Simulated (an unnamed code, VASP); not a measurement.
# Sr: VASP beside the unnamed code

```
Sr
1.0
    -2.38293    2.38293    2.38293
     2.38293   -2.38293    2.38293
     2.38293    2.38293   -2.38293
Sr
1
Direct
  0.00000 0.00000 0.00000
```

Alike in both runs: task single point; functional LDA; k mesh 12 × 12 × 12; occupations gaussian, width 0.1 eV; no spin polarisation.

|  | VASP | unnamed code |
| --- | --- | --- |
| version | VASP 6.6.1 | unnamed code |
| potentials or method | VASP PAW LDA potentials, release 64 (Sr_sv) | scalar-relativistic, plane waves, PAW |
| plane-wave cutoff (eV) | 520 | 420 |
| valence electrons in the cell | 10 | 10 |

```csv
,VASP,unnamed code,unnamed code less VASP
gap on the k mesh at the Fermi level (eV),none,none,-
pressure (GPa),-1.4,-1.4,0.00
```

LDA's correlation is that of Perdew and Zunger in VASP and of Perdew and Wang (1992) in the unnamed code. A gap of «none» marks a metal or a gap that the smearing closes.

Run times:

- unnamed code: 1.6 s of wall time on 1 thread (processor not recorded), started by `dft run input.yaml --threads 1 --pin off --max-ram 1331MiB --backend cpu --events-out ev --progress --plain --runs-dir out`.

Each run was timed once on a host shared with other jobs, which can slow it. A run may also have computed things that aren't shown. The unnamed code was a development build. These times show the scale of the cost.
